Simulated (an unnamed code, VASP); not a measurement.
Given: the input of a run of VASP 6.6.1 on HfO2.

Contents of POSCAR:

```
HfO2
1.0
    5.3218317680      0.0000000000      0.0000000000
    0.0000000000      5.1029212315      0.0000000000
    0.0000000000      0.0000000000      5.1313902082
Hf O
4 8
Direct
    0.9669940000      0.7325208200      0.7414403500
    0.5330060000      0.7325208200      0.2414403500
    0.4669940000      0.2674791800      0.7414403500
    0.0330060000      0.2674791800      0.2414403500
    0.6321274500      0.9286454000      0.8792672600
    0.8678725500      0.9286454000      0.3792672600
    0.2339485200      0.5398830500      0.4922923900
    0.2660514800      0.5398830500      0.9922923900
    0.7660514800      0.4601169500      0.9922923900
    0.7339485200      0.4601169500      0.4922923900
    0.1321274500      0.0713546000      0.8792672600
    0.3678725500      0.0713546000      0.3792672600
```

Contents of INCAR.step1:

```
SYSTEM = HfO2
PREC = Accurate
ENCUT = 520
ISMEAR = -1
SIGMA = 0.05
LREAL = .FALSE.
LASPH = .TRUE.
NELM = 100
NBANDS = 56
GGA = PE
ALGO = Normal
EDIFF = 1E-4
LWAVE = .TRUE.
LCHARG = .FALSE.
```

Contents of INCAR.step2:

```
SYSTEM = HfO2
PREC = Accurate
ENCUT = 520
EDIFF = 1E-7
ISMEAR = -1
SIGMA = 0.05
LREAL = .FALSE.
LASPH = .TRUE.
NELM = 100
ALGO = Normal
ISIF = 2
LWAVE = .FALSE.
LCHARG = .FALSE.
METAGGA = R2SCAN
LMIXTAU = .TRUE.
NBANDS = 56
ISTART = 1
```

File KPOINTS:

```
Automatic mesh
0
G
  5 6 5
  0 0 0
```

Potentials or basis: VASP PAW PBE potentials, release 64 (Hf_pv, O).

Command:

```bash
$ cat potpaw_PBE.64/Hf_pv/POTCAR potpaw_PBE.64/O/POTCAR > POTCAR
$ cp INCAR.step1 INCAR
$ mpirun -np 1 vasp_std > vasp.out
$ cp INCAR.step2 INCAR
$ mpirun -np 1 vasp_std > vasp.out
```

**Question.** Set up the same calculation for the unnamed code. Potentials there: unnamed-code PAW.

**Answer.** As run (the cutoff follows the program's own potentials):

Contents of input.yaml:

```yaml
crystal:
  lattice:
    - [5.321831768, 0.0, 0.0]
    - [0.0, 5.1029212315, 0.0]
    - [0.0, 0.0, 5.1313902082]
  atoms:
    - { symbol: Hf, position: [0.966994, 0.73252082, 0.74144035] }
    - { symbol: Hf, position: [0.533006, 0.73252082, 0.24144035] }
    - { symbol: Hf, position: [0.466994, 0.26747918, 0.74144035] }
    - { symbol: Hf, position: [0.033006, 0.26747918, 0.24144035] }
    - { symbol: O, position: [0.63212745, 0.9286454, 0.87926726] }
    - { symbol: O, position: [0.86787255, 0.9286454, 0.37926726] }
    - { symbol: O, position: [0.23394852, 0.53988305, 0.49229239] }
    - { symbol: O, position: [0.26605148, 0.53988305, 0.99229239] }
    - { symbol: O, position: [0.76605148, 0.46011695, 0.99229239] }
    - { symbol: O, position: [0.73394852, 0.46011695, 0.49229239] }
    - { symbol: O, position: [0.13212745, 0.0713546, 0.87926726] }
    - { symbol: O, position: [0.36787255, 0.0713546, 0.37926726] }
hamiltonian:
  xc: r2scan
  pseudopotentials: { kind: paw }
kpoints:
  mp_grid: { grid: [5, 6, 5] }
scf:
  occupations: { method: fermi_dirac, width: 0.05 }
output:
  forces: true
  stress: true
  eigenvalues: true
```

Potentials or basis: unnamed-code PAW.

Run with:

```sh
$ dft run input.yaml --threads 2 --pin off --max-ram 5120MiB --backend cpu --events-out ev --progress --plain --runs-dir out
```

Both were run:

|  | VASP | unnamed code | unnamed code less VASP |
| --- | --- | --- | --- |
| gap on the k mesh at the Fermi level (eV) | 4.73 | 4.78 | +0.050 |
| least direct gap on the mesh (eV) | 4.95 | 4.99 | +0.044 |
| pressure (GPa) | -13.8 | -10.5 | +3.25 |
| traceless stress, the component that is largest in VASP (GPa) | -0.62 | -0.55 | +0.073 |
| rms of the force components (eV/Å) | 0.114 | 0.089 | -0.0249 |

VASP's potentials were made for PBE, not for r2SCAN. Atom by atom the forces differ by 0.028 eV/Å (rms over components). The functional is the same, so the differences come from potentials, cutoffs and numerics. VASP's potentials hold 88 valence electrons a cell and the unnamed code's 152, so a difference there can come from the potentials and not from the codes.

Spin-orbit coupling is off throughout. Noted on the unnamed code's run: odd divisions of the mesh miss points on the zone boundary, where band edges often lie, so the gap on the mesh can be too wide.

Time and hardware:

- unnamed code: 57 s of wall time on 2 threads of an Arm Neoverse V1, started by `dft run input.yaml --threads 2 --pin off --max-ram 5120MiB --backend cpu --events-out ev --progress --plain --runs-dir out`.

Each time is that of a single run on a shared host, so it is rough. A time includes anything else that the run computed. The unnamed code was a development build.
